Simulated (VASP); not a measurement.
# Si7Ge (Amm2) in VASP: a series of runs

Si7Ge is run at these levels: PBEsol; tasks: single point.

Program: VASP 6.6.1. These are calculated values, not measurements. Logs are shortened: lines on timing, memory, paths and dates and some standing lists are left out, and cuts for length are marked.

## 1. The cell of the first run

It takes space group Amm2 (No. 38, orthorhombic). Conventional cell: a = 3.861 Å, b = 7.720 Å, c = 10.918 Å, α = 90.00°, β = 90.00°, γ = 90.00°. Within 3.1 Å of Ge (site symmetry mm2) lie 4 Si at 2.38 to 2.39 Å. Si (site symmetry m) has 4 Si at 2.35 to 2.36 Å within 3.1 Å. Within 3.1 Å of Si (site symmetry mm2) lie 4 Si at 2.35 to 2.36 Å. Si (site symmetry mm2) has 2 Si at 2.35 Å and 2 Ge at 2.38 Å within 3.1 Å. Within 3.1 Å of Si (site symmetry m) lie 3 Si at 2.35 to 2.36 Å and 1 Ge at 2.39 Å. Si (site symmetry mm2) has 4 Si at 2.36 Å within 3.1 Å.

## 2. Single point, PBEsol

Contents of INCAR:

```
PREC = Accurate
ENCUT = 520
EDIFF = 1E-6
ISMEAR = 0
SIGMA = 0.02
LREAL = Auto
LASPH = True
NELM = 100
ALGO = Normal
ISIF = 2
LWAVE = False
LCHARG = True
GGA = PS
LELF = True
LVHAR = True
NBANDS = 56
```

Contents of KPOINTS:

```
regular mesh
0
Gamma
  6 6 6
```

Contents of POSCAR:

```
Si7Ge
1.0
    0.0003995238      5.4595811579      5.4590348545
    5.4595811579      0.0003995238      5.4590348545
    5.4599806817      5.4599806817      0.0000000000
Ge Si
2 14
Direct
    0.3750239949      0.3750239949      0.3749760051
    0.3750239949      0.3750239949      0.8749760051
    0.3750313828      0.8749340216      0.3750172978
    0.3750313828      0.8749340216      0.8750172978
    0.8749340216      0.3750313828      0.3750172978
    0.8749340216      0.3750313828      0.8750172978
    0.8749835052      0.8749835052      0.3750164948
    0.8749835052      0.8749835052      0.8750164948
    0.2472919184      0.2472919184      0.2527080816
    0.2472919184      0.2472919184      0.7527080816
    0.2485260104      0.7541065420      0.2486837238
    0.2485260104      0.7541065420      0.7486837238
    0.7541065420      0.2485260104      0.2486837238
    0.7541065420      0.2485260104      0.7486837238
    0.7501026247      0.7501026247      0.2498973753
    0.7501026247      0.7501026247      0.7498973753
```

Potentials or basis: VASP PAW PBE potentials, release 64 (Ge_d, Si).

Run with:

```sh
$ cat potpaw_PBE.64/Ge_d/POTCAR potpaw_PBE.64/Si/POTCAR > POTCAR
$ mpirun -np 1 vasp_std > vasp.out
```

OUTCAR:

```text
PREC = Accurate
   ENCUT = 520
   EDIFF = 1E-6
   ISMEAR = 0
   LREAL = Auto
   LASPH = True
   NELM = 100
   ISIF = 2
   GGA = PS

 ion  position               nearest neighbor table
   1  0.375  0.375  0.375-   9 2.38  10 2.38  11 2.39  13 2.39
   2  0.375  0.375  0.875-   9 2.38  10 2.38  12 2.39  14 2.39
   3  0.375  0.875  0.375-   9 2.35  11 2.36  12 2.36  15 2.36
   4  0.375  0.875  0.875-  10 2.35  12 2.36  11 2.36  16 2.36
   5  0.875  0.375  0.375-   9 2.35  13 2.36  14 2.36  15 2.36
   6  0.875  0.375  0.875-  10 2.35  14 2.36  13 2.36  16 2.36
[... 8 lines left out ...]
  15  0.750  0.750  0.250-   7 2.36   8 2.36   3 2.36   5 2.36
  16  0.750  0.750  0.750-   7 2.36   8 2.36   4 2.36   6 2.36

  LATTYP: Found a body centered orthorhombic cell.
 ALAT       =     7.7204487064
 B/A-ratio  =     1.0001463677
 C/A-ratio  =     1.4141755388

  Lattice vectors:

 A1 = (   5.4595811579,   0.0003995238,  -5.4590348545)
 A2 = (  -5.4595811579,  -0.0003995238,  -5.4590348545)
 A3 = (   0.0003995238,   5.4595811579,   5.4590348545)

Analysis of symmetry for initial positions (statically):
=====================================================================
 Subroutine PRICEL returns following result:

  LATTYP: Found a base centered orthorhombic cell.
 ALAT       =     7.7204487064
 B/A-ratio  =     1.4141755388
 C/A-ratio  =     0.5000731838

  Lattice vectors:

 A1 = (  -2.7295908170,   2.7295908171,  -5.4590348545)
 A2 = (  -2.7295908171,   2.7295908170,   5.4590348545)
 A3 = (   2.7299903409,   2.7299903409,   0.0000000000)

   2 primitive cells build up your supercell.

 Routine SETGRP: Setting up the symmetry group for a
 body centered orthorhombic supercell.

 Subroutine GETGRP returns: Found  4 space group operations
 (whereof  4 operations were pure point group operations)
 out of a pool of  8 trial point group operations.

The static configuration has the point symmetry C_2v.

Analysis of symmetry for dynamics (positions and initial velocities):
=====================================================================
 Subroutine PRICEL returns following result:

  LATTYP: Found a base centered orthorhombic cell.
 ALAT       =     7.7204487064
 B/A-ratio  =     1.4141755388
 C/A-ratio  =     0.5000731838

  Lattice vectors:

 A1 = (  -2.7295908170,   2.7295908171,  -5.4590348545)
 A2 = (  -2.7295908171,   2.7295908170,   5.4590348545)
 A3 = (   2.7299903409,   2.7299903409,   0.0000000000)

   2 primitive cells build up your supercell.

 Routine SETGRP: Setting up the symmetry group for a
 body centered orthorhombic supercell.

 Subroutine GETGRP returns: Found  4 space group operations
 (whereof  4 operations were pure point group operations)
 out of a pool of  8 trial point group operations.

The dynamic configuration has the point symmetry C_2v.

 Subroutine INISYM returns: Found  4 space group operations
 (whereof  4 operations are pure point group operations),
 and found     2 'primitive' translations

----------------------------------------------------------------------------------------

                                     Primitive cell

  volume of cell :     162.7176

  direct lattice vectors                    reciprocal lattice vectors
    -2.729590817  2.729590817 -5.459034854    -0.091588819  0.091588819 -0.091591282
    -2.729590817  2.729590817  5.459034854    -0.091588819  0.091588819  0.091591282
     2.729990341  2.729990341  0.000000000     0.183150831  0.183150831  0.000000000

  length of vectors
     6.685984864  6.685984864  3.860789365     0.158637910  0.158637910  0.259014389

  position of ions in fractional coordinates (direct lattice)
     0.624976005  0.375023995  0.500000000
     0.125065978  0.375031383  0.000000000
     0.624968617  0.874934022  0.000000000
     0.125016495  0.874983505  0.500000000
     0.752708082  0.247291918  0.000000000
     0.245893458  0.248526010  0.500000000
     0.751473990  0.754106542  0.500000000
     0.249897375  0.750102625  0.000000000

  ion indices of the primitive-cell ions
   primitive index   ion index
                 1           1
                 2           3
                 3           5
                 4           7
                 5           9
                 6          11
                 7          13
                 8          15

----------------------------------------------------------------------------------------

 KPOINTS: regular mesh

Automatic generation of k-mesh.
 Grid dimensions read from file:
 generate k-points for:    6    6    6

 Generating k-lattice:

  Cartesian coordinates                     Fractional coordinates (reciprocal lattice)
    -0.015264803  0.015264803  0.015265214     0.166666667  0.000000000  0.000000000
     0.015264803 -0.015264803  0.015265214     0.000000000  0.166666667  0.000000000
     0.015262569  0.015262569 -0.015265214     0.000000000  0.000000000  0.166666667

  Length of vectors
     0.026439652  0.026439652  0.026437072

  Shift w.r.t. Gamma in fractional coordinates (k-lattice)
     0.000000000  0.000000000  0.000000000

 Subroutine IBZKPT returns following result:
 ===========================================

 Found     46 irreducible k-points:

 Following reciprocal coordinates:
            Coordinates               Weight
  0.000000  0.000000  0.000000      1.000000
  0.166667 -0.000000  0.000000      4.000000
  0.333333 -0.000000  0.000000      4.000000
  0.500000 -0.000000  0.000000      2.000000
  0.166667  0.166667  0.000000      2.000000
  0.333333  0.166667  0.000000      4.000000
[... 16 lines left out ...]
 -0.166667  0.333333  0.166667      4.000000
  0.500000  0.500000  0.166667      4.000000
 [... further k-points ...]
   k-points           NKPTS =     46   k-points in BZ     NKDIM =     46   number of bands    NBANDS=     56
   number of dos      NEDOS =    301   number of ions     NIONS =     16
   total plane-waves  NPLWV = 216000
   dimension x,y,z NGX =    60 NGY =   60 NGZ =   60
   dimension x,y,z NGXF=   120 NGYF=  120 NGZF=  120
   ions per type =               2  14
   NGX,Y,Z   is equivalent  to a cutoff of  12.92, 12.92, 12.92 a.u.
   NGXF,Y,Z  is equivalent  to a cutoff of  25.84, 25.84, 25.84 a.u.
 SYSTEM =  unknown system
   PREC   = accura    normal or accurate (medium, high low for compatibility)
   ISTART =      0    job   : 0-new  1-cont  2-samecut
   ICHARG =      2    charge: 1-file 2-atom 10-const
   ISPIN  =      1    spin polarized calculation?
   LNONCOLLINEAR =      F non collinear calculations
   LSORBIT =      F    spin-orbit coupling
   LASPH  =      T    aspherical Exc in radial PAW
   ENCUT  =  520.0 eV  38.22 Ry    6.18 a.u.  14.36 14.36 14.36*2*pi/ulx,y,z
   NELM   =    100;   NELMIN=  2; NELMDL= -5     # of ELM steps
   EDIFF  = 0.1E-05   stopping-criterion for ELM
   LREAL  =      T    real-space projection
   EDIFFG = 0.1E-04   stopping-criterion for IOM
   NSW    =      0    number of steps for IOM
   IBRION =     -1    ionic relax: 0-MD 1-quasi-New 2-CG
   NFREE  =      0    steps in history (QN), initial steepest desc. (CG)
   ISIF   =      2    stress and relaxation
   ISYM   =      2    0-nonsym 1-usesym 2-fastsym
   POTIM  = 0.5000    time-step for ionic-motion
   TEBEG  =    0.0;   TEEND  =   0.0 temperature during run
   PSTRESS=    0.0 pullay stress
   NELECT =      84.0000    total number of electrons
   NUPDOWN=      -1.0000    fix difference up-down
   EMIN   =  10.00;   EMAX   =-10.00  energy-range for DOS
   EFERMI =   0.00;   METHOD = LEGACY
   ISMEAR =     0;   SIGMA  =   0.02  broadening in eV -4-tet -1-fermi 0-gaus
   EFERMI_NEDOS =   21; number of points for ismear=-14 and -15
   IALGO  =     38    algorithm
   IMIX   =      4    mixing-type and parameters
     AMIX     =   0.40;   BMIX     =  1.00
     AMIX_MAG =   1.60;   BMIX_MAG =  1.00
  volume/ion in A,a.u.               =      20.34       137.26
  Fermi-wavevector in a.u.,A,eV,Ry     =   1.042349  1.969754 14.782609  1.086491
  Thomas-Fermi vector in A             =   2.177010
   LORBIT       =      0    0 simple, 1 ext, 2 COOP (PROOUT), +10 PAW based schemes
   GGA     = PS    functional components
   LHFCALC =     F    Hartree Fock is set to
   AEXX    =    0.0000 exact exchange contribution
   IVDW    =     0    specifies the selected vdW correction
   LEPSILON=     F    determine dielectric tensor
   LRPA    =     F    only Hartree local field effects (RPA)
 non-spin polarized calculation
 Gauss-broadening in eV      SIGMA  =   0.02
  energy-cutoff  :      520.00
  volume of cell :      325.44
 maximum number of plane-waves:      8801
 NGX is ok and might be reduce to    60
   NGX = 29   NGY = 29   NGZ = 29

 number of electron      83.9999977 magnetization

 Free energy of the ion-electron system (eV)
  ---------------------------------------------------
  ext. energy  EPLUGINS =         0.00000000
  ---------------------------------------------------
  free energy    TOTEN  =       -90.25726679 eV

  energy without entropy =      -90.25726679  energy(sigma->0) =      -90.25726679

 E-fermi :   5.8243     XC(G=0):  -9.6378

 val. band max:        5.6795167924   @ k =   0.0000   0.0000   0.0000
 cond. band min:       6.0473764417   @ k =   0.0000   0.0000   0.0000
 fundamental gap:      0.3678596493
 Fermi energy:         5.8242978691

 k-point     1 :       0.0000    0.0000    0.0000
  band No.  band energies     occupation
      1     -18.4447      2.00000
      2     -18.4423      2.00000
      3     -18.4405      2.00000
      4     -18.4401      2.00000
      5     -18.4377      2.00000
      6     -18.4361      2.00000
[... 46 lines left out ...]
     53       8.1554      0.00000
     54       8.1806      0.00000

 k-point     2 :       0.1667   -0.0000    0.0000
  band No.  band energies     occupation
      1     -18.4447      2.00000
      2     -18.4423      2.00000
      3     -18.4405      2.00000
      4     -18.4401      2.00000
      5     -18.4377      2.00000
      6     -18.4361      2.00000
[... 1246 lines left out ...]
 k-point    24 :       0.5000    0.5000    0.1667
  band No.  band energies     occupation
      1     -18.4442      2.00000
      2     -18.4421      2.00000
      3     -18.4404      2.00000
      4     -18.4402      2.00000
      5     -18.4380      2.00000
      6     -18.4366      2.00000
[... 46 lines left out ...]
     53       9.1987      0.00000
     54       9.4186      0.00000

 [... further k-points ...]

 [bands above 54 left out]

------------------------ aborting loop because EDIFF is reached ----------------------------------------

  FORCE on cell =-STRESS in cart. coord.  units (eV):
  Direction    XX          YY          ZZ          XY          YZ          ZX
  --------------------------------------------------------------------------------------
  -------------------------------------------------------------------------------------
  Total        0.1065738      0.1065738      0.1117377     -0.0083982      0.0000000      0.0000000
  in kB        0.5246824      0.5246824      0.5501052     -0.0413460      0.0000000      0.0000000
  external PRESSURE =       0.5331567 kB  Pullay stress =       0.0000000 kB

 VOLUME and BASIS-vectors are now :
 -----------------------------------------------------------------------------
  energy-cutoff  :      520.00
  volume of cell :      325.44
      direct lattice vectors                 reciprocal lattice vectors
     0.000399524  5.459581158  5.459034854    -0.091588819  0.091588819  0.091591282
     5.459581158  0.000399524  5.459034854     0.091588819 -0.091588819  0.091591282
     5.459980682  5.459980682  0.000000000     0.091575416  0.091575416 -0.091591282

 POSITION                                       TOTAL-FORCE (eV/Angst)
 -----------------------------------------------------------------------------------
      4.09499      4.09499      4.09454         0.000000      0.000000     -0.003287
      6.82498      6.82498      4.09454         0.000000      0.000000     -0.003287
      6.82451      4.09545      6.82360         0.001839     -0.001839      0.000159
      9.55450      6.82544      6.82360         0.001839     -0.001839      0.000159
      4.09545      6.82451      6.82360        -0.001839      0.001839      0.000159
      6.82544      9.55450      6.82360        -0.001839      0.001839      0.000159
[... 8 lines left out ...]
      5.45998      5.45998      8.18967        -0.000000     -0.000000      0.002668
      8.18997      8.18997      8.18967        -0.000000     -0.000000      0.002668
 -----------------------------------------------------------------------------------
    total drift:                               -0.000001     -0.000001      0.003545

  FREE ENERGIE OF THE ION-ELECTRON SYSTEM (eV)
  ---------------------------------------------------
  free  energy   TOTEN  =       -90.2572667911 eV

  energy  without entropy=      -90.2572667911  energy(sigma->0) =      -90.25726679
```

Run time: 29 min. Hardware: 1 thread of Intel Xeon Platinum 8488C (Sapphire Rapids), shared host; peak memory 0.79 GiB.

Results:

- Free energy: -90.2573 eV
- Pressure: 0.1 GPa
- Largest force: 0.016 eV/Å
- Band gap on the k mesh: 0.37 eV

Forces on the atoms (eV/Å):
```
Ge   0.000  0.000 -0.003
Ge   0.000  0.000 -0.003
Si   0.002 -0.002  0.000
Si   0.002 -0.002  0.000
Si  -0.002  0.002  0.000
Si  -0.002  0.002  0.000
Si   0.000  0.000  0.001
Si   0.000  0.000  0.001
Si   0.000  0.000  0.016
Si   0.000  0.000  0.016
Si  -0.003  0.003 -0.008
Si  -0.003  0.003 -0.008
Si   0.003 -0.003 -0.008
Si   0.003 -0.003 -0.008
Si   0.000  0.000  0.003
Si   0.000  0.000  0.003
```

Caveat: the PAW data sets were made with another functional, which shifts forces and pressure a little.

## 3. Single point, PBEsol

Contents of INCAR:

```
PREC = Accurate ; ENCUT = 520
EDIFF = 1E-6 ; ISMEAR = 0
SIGMA = 0.02 ; LREAL = Auto
LASPH = True ; NELM = 100
ALGO = Normal ; ISIF = 2
LWAVE = False ; LCHARG = False
GGA = PS ; NBANDS = 56
```

Contents of KPOINTS:

```
Automatic mesh
0
Gamma
  6 6 6
```

POSCAR is that of step 2.

Potentials or basis: VASP PAW PBE potentials, release 64 (Ge_d, Si).

Run with:

```sh
$ cat potpaw_PBE.64/Ge_d/POTCAR potpaw_PBE.64/Si/POTCAR > POTCAR
$ mpirun -np 1 vasp_std > vasp.out
```

Run time: 27 min. Hardware: 1 thread of Intel Xeon Platinum 8488C (Sapphire Rapids), shared host; peak memory 0.79 GiB.

Results (log left out):

* Free energy: -90.2573 eV
* Pressure: 0.1 GPa
* Largest force: 0.016 eV/Å
* Band gap on the k mesh: 0.37 eV

Forces on the atoms (eV/Å):
```
Ge   0.000  0.000 -0.003
Ge   0.000  0.000 -0.003
Si   0.002 -0.002  0.000
Si   0.002 -0.002  0.000
Si  -0.002  0.002  0.000
Si  -0.002  0.002  0.000
Si   0.000  0.000  0.001
Si   0.000  0.000  0.001
Si   0.000  0.000  0.016
Si   0.000  0.000  0.016
Si  -0.003  0.003 -0.008
Si  -0.003  0.003 -0.008
Si   0.003 -0.003 -0.008
Si   0.003 -0.003 -0.008
Si   0.000  0.000  0.003
Si   0.000  0.000  0.003
```

Levels at points of the mesh, in eV from the valence-band top:
```tsv
k point	band 40	band 41	band 42	band 43	band 44	band 45
(0.00, 0.00, 0.00)	-0.02	-0.01	0.00	0.37	0.52	0.61
(0.50, 0.00, 0.00)	-0.88	-0.72	-0.71	1.29	1.30	1.31
(0.50, 0.50, 0.00)	-1.44	-1.31	-1.29	0.91	1.07	2.22
(0.00, 0.00, 0.50)	-0.79	-0.79	-0.79	1.26	1.26	1.45
(0.50, 0.00, 0.50)	-1.40	-1.34	-1.34	1.00	1.00	2.26
```

Caveat: the PAW data sets were made with another functional, which shifts forces and pressure a little. A k mesh can miss the band edges.
